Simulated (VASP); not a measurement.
# Rh (Pm-3m) in VASP: notebook, part 2 of 2

VASP 6.6.1. Earlier steps stand in the parts before.

### 3 Electric field gradients, PBE

This run uses another cell than the first one, of 16.31 Å³/atom, 1.063 times its volume.

The input, INCAR:

```
PREC = Accurate
ENCUT = 520
EDIFF = 1E-8
ISMEAR = -1
SIGMA = 0.08
LREAL = F
LASPH = T
NELM = 80
ALGO = Normal
ISIF = 2
LWAVE = F
LCHARG = F
GGA = PE
LEFG = T
NBANDS = 14
```

The input, KPOINTS:

```
Automatic mesh
0
Gamma
  14 14 14
```

The input, POSCAR:

```
Rh
1.0
    2.5360633234      0.0000000000      0.0000000000
    0.0000000000      2.5360633234      0.0000000000
    0.0000000000      0.0000000000      2.5360633234
Rh
1
Direct
    0.0000000000      0.0000000000      0.0000000000
```

Potentials or basis: VASP PAW PBE potentials, release 64 (Rh_pv).

On the command line:

```bash
> cat potpaw_PBE.64/Rh_pv/POTCAR > POTCAR
> mpirun -np 1 vasp_std > vasp.out
```

OUTCAR:

```text
PREC = Accurate
   ENCUT = 520
   EDIFF = 1E-8
   ISMEAR = -1
   LREAL = F
   LASPH = T
   NELM = 80
   ISIF = 2
   GGA = PE

 ion  position               nearest neighbor table
   1  0.000  0.000  0.000-

  LATTYP: Found a simple cubic cell.
 ALAT       =     2.5360633234

  Lattice vectors:

 A1 = (   2.5360633234,   0.0000000000,   0.0000000000)
 A2 = (   0.0000000000,   2.5360633234,   0.0000000000)
 A3 = (   0.0000000000,   0.0000000000,   2.5360633234)

Analysis of symmetry for initial positions (statically):
[... 612 lines left out ...]

  FREE ENERGIE OF THE ION-ELECTRON SYSTEM (eV)
  ---------------------------------------------------
  free  energy   TOTEN  =        -6.4905377142 eV

  energy  without entropy=       -6.4555255981  energy(sigma->0) =       -6.47303166

 Electric field gradients (V/A^2)
---------------------------------------------------------------------
 ion       V_xx      V_yy      V_zz      V_xy      V_xz      V_yz
---------------------------------------------------------------------
   1      -0.000    -0.000     0.000     0.000    -0.000    -0.000
---------------------------------------------------------------------

 Electric field gradients after diagonalization (V/A^2)
 (convention: |V_zz| > |V_xx| > |V_yy|)
----------------------------------------------------------------------
 ion       V_xx      V_yy      V_zz     asymmetry (V_yy - V_xx)/ V_zz
----------------------------------------------------------------------
   1      -0.000    -0.000     0.000       0.108
----------------------------------------------------------------------

           NMR quadrupolar parameters

 Cq : quadrupolar parameter    Cq=e*Q*V_zz/h
 eta: asymmetry parameters     (V_yy - V_xx)/ V_zz
 Q  : nuclear electric quadrupole moment in mb (millibarn)
----------------------------------------------------------------------
 ion       Cq(MHz)       eta       Q (mb)
----------------------------------------------------------------------
   1       0.000       0.108       1.000
----------------------------------------------------------------------
```

Run time: 17 s. Hardware: 1 thread of Intel Xeon 6975P-C, shared host; peak memory 0.14 GiB.

What came out:

```yaml
Free_energy: -6.4905 eV
Pressure: 0.0 GPa
```

Levels at points of the mesh, in eV from the Fermi level:
```
           k point  band 3  band 4  band 5  band 6  band 7  band 8  band 9  band 10  band 11  band 12
(0.00, 0.00, 0.00)  -46.00   -6.73   -5.07   -5.07    0.74    0.74    0.74    16.79    16.79    16.79
(0.50, 0.00, 0.00)  -45.94   -4.45   -4.30   -1.34   -1.34    0.00    0.94     6.15    17.52    21.21
(0.50, 0.50, 0.00)  -45.89   -5.52   -3.62   -0.94   -0.94    2.28    5.63     5.63    13.21    13.50
(0.50, 0.50, 0.50)  -46.54   -4.40   -4.40   -4.40    2.42    2.42   10.19    12.04    12.04    12.04
```

Caveat: without QUAD_EFG the Cq values of the log hold for a quadrupole moment of 1 mb, not for the nuclei.

### 4 Electric field gradients, PBE (volume scaled by 1.02)

The input, INCAR:

```
  PREC = Accurate
  ENCUT = 520
  EDIFF = 1E-8
  ISMEAR = -1
  SIGMA = 0.08
  LREAL = F
  LASPH = T
  NELM = 80
  ALGO = Normal
  ISIF = 2
  LWAVE = F
  LCHARG = F
  GGA = PE
  LEFG = T
  NBANDS = 14
```

The input, KPOINTS:

```
regular mesh
0
Gamma
  14 14 14
```

The input, POSCAR:

```
Rh
1.0
    2.5528589342      0.0000000000      0.0000000000
    0.0000000000      2.5528589342      0.0000000000
    0.0000000000      0.0000000000      2.5528589342
Rh
1
Direct
    0.0000000000      0.0000000000      0.0000000000
```

Potentials or basis: VASP PAW PBE potentials, release 64 (Rh_pv).

On the command line:

```bash
> cat potpaw_PBE.64/Rh_pv/POTCAR > POTCAR
> mpirun -np 1 vasp_std > vasp.out
```

OUTCAR:

```text
PREC = Accurate
   ENCUT = 520
   EDIFF = 1E-8
   ISMEAR = -1
   LREAL = F
   LASPH = T
   NELM = 80
   ISIF = 2
   GGA = PE

 ion  position               nearest neighbor table
   1  0.000  0.000  0.000-

  LATTYP: Found a simple cubic cell.
 ALAT       =     2.5528589342

  Lattice vectors:

 A1 = (   2.5528589342,   0.0000000000,   0.0000000000)
 A2 = (   0.0000000000,   2.5528589342,   0.0000000000)
 A3 = (   0.0000000000,   0.0000000000,   2.5528589342)

Analysis of symmetry for initial positions (statically):
[... 612 lines left out ...]

  FREE ENERGIE OF THE ION-ELECTRON SYSTEM (eV)
  ---------------------------------------------------
  free  energy   TOTEN  =        -6.4871984792 eV

  energy  without entropy=       -6.4510515902  energy(sigma->0) =       -6.46912503

 Electric field gradients (V/A^2)
---------------------------------------------------------------------
 ion       V_xx      V_yy      V_zz      V_xy      V_xz      V_yz
---------------------------------------------------------------------
   1      -0.000    -0.000    -0.000    -0.000     0.000     0.000
---------------------------------------------------------------------

 Electric field gradients after diagonalization (V/A^2)
 (convention: |V_zz| > |V_xx| > |V_yy|)
----------------------------------------------------------------------
 ion       V_xx      V_yy      V_zz     asymmetry (V_yy - V_xx)/ V_zz
----------------------------------------------------------------------
   1      -0.000    -0.000    -0.000      -0.425
----------------------------------------------------------------------

           NMR quadrupolar parameters

 Cq : quadrupolar parameter    Cq=e*Q*V_zz/h
 eta: asymmetry parameters     (V_yy - V_xx)/ V_zz
 Q  : nuclear electric quadrupole moment in mb (millibarn)
----------------------------------------------------------------------
 ion       Cq(MHz)       eta       Q (mb)
----------------------------------------------------------------------
   1      -0.000      -0.425       1.000
----------------------------------------------------------------------
```

stdout:

```text
POSCAR found type information on POSCAR Rh
 POSCAR found :  1 types and       1 ions
 scaLAPACK will be used
 LDA part: xc-table for (Slater+PW92), standard interpolation
 POSCAR, INCAR and KPOINTS ok, starting setup
 FFT: planning ... GRIDC
 FFT: planning ... GRID_SOFT
 FFT: planning ... GRID
 WAVECAR not read
 entering main loop
ion   1
```

It took 17 s on 1 thread of Intel Xeon 6975P-C, shared host; peak memory 0.14 GiB.

Results:

* Free energy: -6.4872 eV
* Pressure: -3.4 GPa

Caveat: the cell differs from its parent crystal (volume scaled by 1.02); without QUAD_EFG the Cq values of the log hold for a quadrupole moment of 1 mb, not for the nuclei.

### 5 Summary

```csv
cell,gap on the mesh (eV),pressure (GPa)
"a = 2.485 Å, 1 atom",none,13.2
"a = 2.536 Å, 1 atom",none,0.0
"a = 2.553 Å, 1 atom",none,-3.4
```

Alike in all rows: task electric field gradients; level PBE; potentials or basis VASP PAW PBE potentials, release 64 (Rh_pv); no spin polarisation; k mesh 14 × 14 × 14; cutoff (eV) 520; smearing fermi-dirac 0.08 eV.

Absolute energies hang on the potentials; compare differences alone.
